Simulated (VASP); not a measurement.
# FrI (F-43m) in VASP: further runs, part 2 of 2

VASP 6.6.1.

## Step 5: Single point, r2SCAN (87.95 Å³/atom)

Contents of POSCAR:

```
FrI
1.0
    0.0000000000      4.4470726811      4.4470726811
    4.4470726811      0.0000000000      4.4470726811
    4.4470726811      4.4470726811      0.0000000000
Fr I
1 1
Direct
    0.0000000000      0.0000000000      0.0000000000
    0.2500000000      0.2500000000      0.2500000000
```

Contents of INCAR.step1:

```
ALGO = Normal
EDIFF = 1E-4
ENCUT = 520
GGA = PE
ISMEAR = 0
LASPH = T
LCHARG = F
LREAL = F
LWAVE = T
NBANDS = 15
NELM = 100
PREC = Accurate
SIGMA = 0.05
```

Contents of INCAR.step2:

```
ALGO = Normal
EDIFF = 1E-7
ENCUT = 520
ISIF = 2
ISMEAR = 0
ISTART = 1
LASPH = T
LCHARG = T
LELF = T
LMIXTAU = T
LREAL = F
LVHAR = T
LWAVE = F
METAGGA = R2SCAN
NBANDS = 15
NELM = 100
PREC = Accurate
SIGMA = 0.05
```

Contents of KPOINTS:

```
k-points
0
Gamma
  6 6 6
```

Potentials or basis: VASP PAW PBE potentials, release 64 (Fr_sv, I).

Command:

```bash
cat potpaw_PBE.64/Fr_sv/POTCAR potpaw_PBE.64/I/POTCAR > POTCAR
cp INCAR.step1 INCAR
mpirun -np 1 vasp_std > vasp.out
cp INCAR.step2 INCAR
mpirun -np 1 vasp_std > vasp.out
```

OUTCAR:

```text
EDIFF = 1E-7
   ENCUT = 520
   ISIF = 2
   ISMEAR = 0
   ISTART = 1
   LASPH = T
   LREAL = F
   METAGGA = R2SCAN
   NELM = 100
   PREC = Accurate

 ion  position               nearest neighbor table
   1  0.000  0.000  0.000-
   2  0.250  0.250  0.250-

  LATTYP: Found a face centered cubic cell.
 ALAT       =     8.8941453622

  Lattice vectors:

 A1 = (   0.0000000000,   4.4470726811,   4.4470726811)
 A2 = (   4.4470726811,   0.0000000000,   4.4470726811)
 A3 = (   4.4470726811,   4.4470726811,   0.0000000000)

Analysis of symmetry for initial positions (statically):
=====================================================================
 Subroutine PRICEL returns:
 Original cell was already a primitive cell.

 Routine SETGRP: Setting up the symmetry group for a
 face centered cubic supercell.

 Subroutine GETGRP returns: Found 24 space group operations
 (whereof 24 operations were pure point group operations)
 out of a pool of 48 trial point group operations.

The static configuration has the point symmetry T_d .

Analysis of symmetry for dynamics (positions and initial velocities):
=====================================================================
 Subroutine PRICEL returns:
 Original cell was already a primitive cell.

 Routine SETGRP: Setting up the symmetry group for a
 face centered cubic supercell.

 Subroutine GETGRP returns: Found 24 space group operations
 (whereof 24 operations were pure point group operations)
 out of a pool of 48 trial point group operations.

The dynamic configuration has the point symmetry T_d .

 Subroutine INISYM returns: Found 24 space group operations
 (whereof 24 operations are pure point group operations),
 and found     1 'primitive' translations

----------------------------------------------------------------------------------------

                                     Primitive cell

  volume of cell :     175.8947

  direct lattice vectors                    reciprocal lattice vectors
     0.000000000  4.447072681  4.447072681    -0.112433512  0.112433512  0.112433512
     4.447072681  0.000000000  4.447072681     0.112433512 -0.112433512  0.112433512
     4.447072681  4.447072681  0.000000000     0.112433512  0.112433512 -0.112433512

  length of vectors
     6.289110498  6.289110498  6.289110498     0.194740555  0.194740555  0.194740555

  position of ions in fractional coordinates (direct lattice)
     0.000000000  0.000000000  0.000000000
     0.250000000  0.250000000  0.250000000

  ion indices of the primitive-cell ions
   primitive index   ion index
                 1           1
                 2           2

----------------------------------------------------------------------------------------

 KPOINTS: k-points

Automatic generation of k-mesh.
 Grid dimensions read from file:
 generate k-points for:    6    6    6

 Generating k-lattice:

  Cartesian coordinates                     Fractional coordinates (reciprocal lattice)
    -0.018738919  0.018738919  0.018738919     0.166666667  0.000000000  0.000000000
     0.018738919 -0.018738919  0.018738919     0.000000000  0.166666667  0.000000000
     0.018738919  0.018738919 -0.018738919     0.000000000  0.000000000  0.166666667

  Length of vectors
     0.032456759  0.032456759  0.032456759

  Shift w.r.t. Gamma in fractional coordinates (k-lattice)
     0.000000000  0.000000000  0.000000000

 Subroutine IBZKPT returns following result:
 ===========================================

 Found     16 irreducible k-points:

 Following reciprocal coordinates:
            Coordinates               Weight
  0.000000  0.000000  0.000000      1.000000
  0.166667  0.000000  0.000000      8.000000
  0.333333  0.000000  0.000000      8.000000
  0.500000  0.000000  0.000000      4.000000
  0.166667  0.166667  0.000000      6.000000
  0.333333  0.166667  0.000000     24.000000
[... 8 lines left out ...]
 -0.333333  0.333333  0.166667     24.000000
 -0.333333  0.500000  0.166667     12.000000
   k-points           NKPTS =     16   k-points in BZ     NKDIM =     16   number of bands    NBANDS=     15
   number of dos      NEDOS =    301   number of ions     NIONS =      2
   total plane-waves  NPLWV = 110592
   dimension x,y,z NGX =    48 NGY =   48 NGZ =   48
   dimension x,y,z NGXF=    96 NGYF=   96 NGZF=   96
   ions per type =               1   1
   NGX,Y,Z   is equivalent  to a cutoff of  12.69, 12.69, 12.69 a.u.
   NGXF,Y,Z  is equivalent  to a cutoff of  25.38, 25.38, 25.38 a.u.
 SYSTEM =  unknown system
   PREC   = accura    normal or accurate (medium, high low for compatibility)
   ISTART =      1    job   : 0-new  1-cont  2-samecut
   ICHARG =      0    charge: 1-file 2-atom 10-const
   ISPIN  =      1    spin polarized calculation?
   LNONCOLLINEAR =      F non collinear calculations
   LSORBIT =      F    spin-orbit coupling
   LASPH  =      T    aspherical Exc in radial PAW
   ENCUT  =  520.0 eV  38.22 Ry    6.18 a.u.  11.69 11.69 11.69*2*pi/ulx,y,z
   NELM   =    100;   NELMIN=  2; NELMDL=  0     # of ELM steps
   EDIFF  = 0.1E-06   stopping-criterion for ELM
   LREAL  =      F    real-space projection
   EDIFFG = 0.1E-05   stopping-criterion for IOM
   NSW    =      0    number of steps for IOM
   IBRION =     -1    ionic relax: 0-MD 1-quasi-New 2-CG
   NFREE  =      0    steps in history (QN), initial steepest desc. (CG)
   ISIF   =      2    stress and relaxation
   ISYM   =      2    0-nonsym 1-usesym 2-fastsym
   POTIM  = 0.5000    time-step for ionic-motion
   TEBEG  =    0.0;   TEEND  =   0.0 temperature during run
   PSTRESS=    0.0 pullay stress
   NELECT =      16.0000    total number of electrons
   NUPDOWN=      -1.0000    fix difference up-down
   EMIN   =  10.00;   EMAX   =-10.00  energy-range for DOS
[... 5 lines left out ...]
     AMIX     =   0.40;   BMIX     =  1.00
     AMIX_MAG =   1.60;   BMIX_MAG =  1.00
  volume/ion in A,a.u.               =      87.95       593.50
  Fermi-wavevector in a.u.,A,eV,Ry     =   0.736259  1.391328  7.375409  0.542077
  Thomas-Fermi vector in A             =   1.829655
   LORBIT       =      0    0 simple, 1 ext, 2 COOP (PROOUT), +10 PAW based schemes
   METAGGA = R2SCAN    functional components
   LHFCALC =     F    Hartree Fock is set to
   AEXX    =    0.0000 exact exchange contribution
   IVDW    =     0    specifies the selected vdW correction
   LEPSILON=     F    determine dielectric tensor
   LRPA    =     F    only Hartree local field effects (RPA)
 non-spin polarized calculation
 Gauss-broadening in eV      SIGMA  =   0.05
  energy-cutoff  :      520.00
  volume of cell :      175.89
 maximum number of plane-waves:      4769
   NGX = 23   NGY = 23   NGZ = 23

 number of electron      15.9999999 magnetization

 Free energy of the ion-electron system (eV)
  ---------------------------------------------------
  ext. energy  EPLUGINS =         0.00000000
  ---------------------------------------------------
  free energy    TOTEN  =       -90.10947198 eV

  energy without entropy =      -90.10947198  energy(sigma->0) =      -90.10947198

 E-fermi :  -2.0012     XC(G=0):  -5.5499

 val. band max:       -2.3086029691   @ k =  -0.3333   0.5000   0.1667
 cond. band min:       1.6812807948   @ k =   0.0000   0.0000   0.0000
 fundamental gap:      3.9898837639
 Fermi energy:        -2.0011953165

 k-point     1 :       0.0000    0.0000    0.0000
  band No.  band energies     occupation
      1     -24.9448      2.00000
      2     -12.6281      2.00000
      3      -8.3699      2.00000
      4      -8.3699      2.00000
      5      -8.3699      2.00000
      6      -2.4729      2.00000
      7      -2.4729      2.00000
      8      -2.4729      2.00000
      9       1.6813      0.00000
     10       4.7184      0.00000
     11       4.7184      0.00000
     12       5.5894      0.00000
     13       5.5894      0.00000
     14       5.5894      0.00000
     15       6.9010      0.00000
[... 253 lines left out ...]
 k-point    16 :      -0.3333    0.5000    0.1667
  band No.  band energies     occupation
      1     -24.9432      2.00000
      2     -12.6678      2.00000
      3      -8.4265      2.00000
      4      -8.4162      2.00000
      5      -8.2754      2.00000
      6      -2.6347      2.00000
      7      -2.3747      2.00000
      8      -2.3086      2.00000
      9       3.2068      0.00000
     10       3.6720      0.00000
     11       5.0290      0.00000
     12       5.3294      0.00000
     13       5.4117      0.00000
     14       5.7427      0.00000
     15       6.3760      0.00000

------------------------ aborting loop because EDIFF is reached ----------------------------------------

  FORCE on cell =-STRESS in cart. coord.  units (eV):
  Direction    XX          YY          ZZ          XY          YZ          ZX
  --------------------------------------------------------------------------------------
  -------------------------------------------------------------------------------------
  Total       -0.0100326     -0.0100326     -0.0100326      0.0000000     -0.0000000     -0.0000000
  in kB       -0.0913840     -0.0913840     -0.0913840      0.0000000     -0.0000000     -0.0000000
  external PRESSURE =      -0.0913840 kB  Pullay stress =       0.0000000 kB

 VOLUME and BASIS-vectors are now :
 -----------------------------------------------------------------------------
  energy-cutoff  :      520.00
  volume of cell :      175.89
      direct lattice vectors                 reciprocal lattice vectors
     0.000000000  4.447072681  4.447072681    -0.112433512  0.112433512  0.112433512
     4.447072681  0.000000000  4.447072681     0.112433512 -0.112433512  0.112433512
     4.447072681  4.447072681  0.000000000     0.112433512  0.112433512 -0.112433512

 POSITION                                       TOTAL-FORCE (eV/Angst)
 -----------------------------------------------------------------------------------
      0.00000      0.00000      0.00000        -0.000000     -0.000000     -0.000000
      2.22354      2.22354      2.22354         0.000000      0.000000      0.000000
 -----------------------------------------------------------------------------------
    total drift:                               -0.000000     -0.000000     -0.000000

  FREE ENERGIE OF THE ION-ELECTRON SYSTEM (eV)
  ---------------------------------------------------
  free  energy   TOTEN  =       -90.1094719784 eV

  energy  without entropy=      -90.1094719784  energy(sigma->0) =      -90.10947198
```

OSZICAR.step1:

```text
N       E                     dE             d eps       ncg     rms          rms(c)
DAV:   1     0.940513209002E+02    0.94051E+02   -0.51696E+03   480   0.800E+02
DAV:   2     0.578430979456E+01   -0.88267E+02   -0.80715E+02   715   0.135E+02
DAV:   3    -0.509736181251E+01   -0.10882E+02   -0.10833E+02   669   0.528E+01
DAV:   4    -0.540752011890E+01   -0.31016E+00   -0.31009E+00   752   0.100E+01
DAV:   5    -0.541704738510E+01   -0.95273E-02   -0.95271E-02   758   0.128E+00    0.221E+00
DAV:   6    -0.512892549884E+01    0.28812E+00   -0.29968E-01   585   0.204E+00    0.142E+00
DAV:   7    -0.506283480138E+01    0.66091E-01   -0.26984E-01   627   0.187E+00    0.900E-01
DAV:   8    -0.507878320730E+01   -0.15948E-01   -0.16996E-02   618   0.629E-01    0.449E-01
DAV:   9    -0.508684635973E+01   -0.80632E-02   -0.63871E-03   494   0.435E-01    0.246E-01
DAV:  10    -0.508699624089E+01   -0.14988E-03   -0.18869E-04   685   0.724E-02    0.135E-01
DAV:  11    -0.508799103738E+01   -0.99480E-03   -0.66228E-04   480   0.174E-01    0.432E-02
DAV:  12    -0.508800723106E+01   -0.16194E-04   -0.18095E-05   387   0.348E-02
   1 F= -.50880072E+01 E0= -.50880072E+01  d E =-.298618E-15
```

Run time: 2.3 min. Hardware: 1 thread of Intel Xeon Platinum 8488C (Sapphire Rapids), shared host; peak memory 0.39 GiB.

What came out:

```
Free energy            : -90.1095 eV
Pressure               : 0.0 GPa
Band gap on the k mesh : 3.99 eV (least direct gap 4.15 eV)
```

Caveat: the PAW data sets were made with another functional, which shifts forces and pressure a little; spin-orbit coupling is left out, which moves the levels of the heavy elements. A k mesh can miss the band edges.

## Step 6: Overview

```csv
level,cell,k mesh,gap on the mesh (eV),pressure (GPa)
r2SCAN,"a = 6.289 Å, angles 60.0°, 2 atoms",6 × 6 × 6,3.99,0.0
PBE,"a = 6.667 Å, angles 60.0°, 2 atoms",4 × 4 × 4,3.25,-0.6
r2SCAN,"a = 6.372 Å, angles 60.0°, 2 atoms",6 × 6 × 6,3.97,-0.2
```

Alike in all rows: task single point; potentials or basis VASP PAW PBE potentials, release 64 (Fr_sv, I); no spin polarisation; cutoff (eV) 520; smearing gaussian 0.05 eV.

Caveats: spin-orbit coupling is left out, which moves the levels of the heavy elements; the PAW data sets were made with another functional, which shifts forces and pressure a little (at least some runs).

Total energies depend on the potentials used, so only differences within one code and one set of settings carry meaning.
